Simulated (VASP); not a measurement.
Input of a VASP 6.6.1 run:

The input INCAR:

```
  PREC = Accurate
  ENCUT = 500
  EDIFF = 1E-6
  ISMEAR = 0
  SIGMA = 0.1
  LREAL = False
  LASPH = True
  NELM = 120
  ALGO = Normal
  ISIF = 2
  LWAVE = False
  LCHARG = False
  GGA = PE
  NBANDS = 26
  GGA_COMPAT = False
```

The input KPOINTS:

```
regular mesh
0
Gamma
  4 4 2
```

POSCAR

```
CsSi4Sb2
1.0
    6.2957399737      0.0000000000      0.0000000000
    0.0000000000      3.7531024166      0.0000000000
   -0.8270835197      0.0000000000      7.5410180304
Cs Si Sb
1 4 2
Direct
    0.0000000000      0.0000000000      0.5000000000
    0.3492831540      0.5000000000      0.8839249030
    0.6507168460      0.5000000000      0.1160750970
    0.4423656098      0.0000000000      0.2044436688
    0.5576343902      0.0000000000      0.7955563312
    0.5000000000      0.5000000000      0.5000000000
    0.0000000000      0.0000000000      0.0000000000
```

Potentials or basis: VASP PAW PBE potentials, release 64 (Cs_sv, Si, Sb).

Run with:

```bash
$ cat potpaw_PBE.64/Cs_sv/POTCAR potpaw_PBE.64/Si/POTCAR potpaw_PBE.64/Sb/POTCAR > POTCAR
$ mpirun -np 1 vasp_std > vasp.out
```

Task: Estimate the largest force.

Result: 0.091 eV/Å.

Task: What does it give for the band gap on the k mesh?

Result: Zero (an odd number of electrons rules out a gap without spin polarisation).

Task: Predict the pressure.

Result: 1.0 GPa.

Forces in eV/Å, atoms in the order of the input:
```
Cs   0.000  0.000  0.000
Si  -0.045  0.000 -0.079
Si   0.045  0.000  0.079
Si  -0.017  0.000  0.073
Si   0.017  0.000 -0.073
Sb   0.000  0.000  0.000
Sb   0.000  0.000  0.000
```

Caveat: the k points lie up to 0.42 Å⁻¹ apart, too coarse for converged energies and pressures of a metal; spin-orbit coupling is left out, which moves the levels of the heavy elements; an odd number of electrons without spin polarisation forces a metal; a magnetic or distorted state may lie lower.

The PBE single point behind this (7 atoms in its input) took 81 s of wall time on one MPI rank of Intel Xeon 8481C. The host was shared with other jobs, which can slow a run.
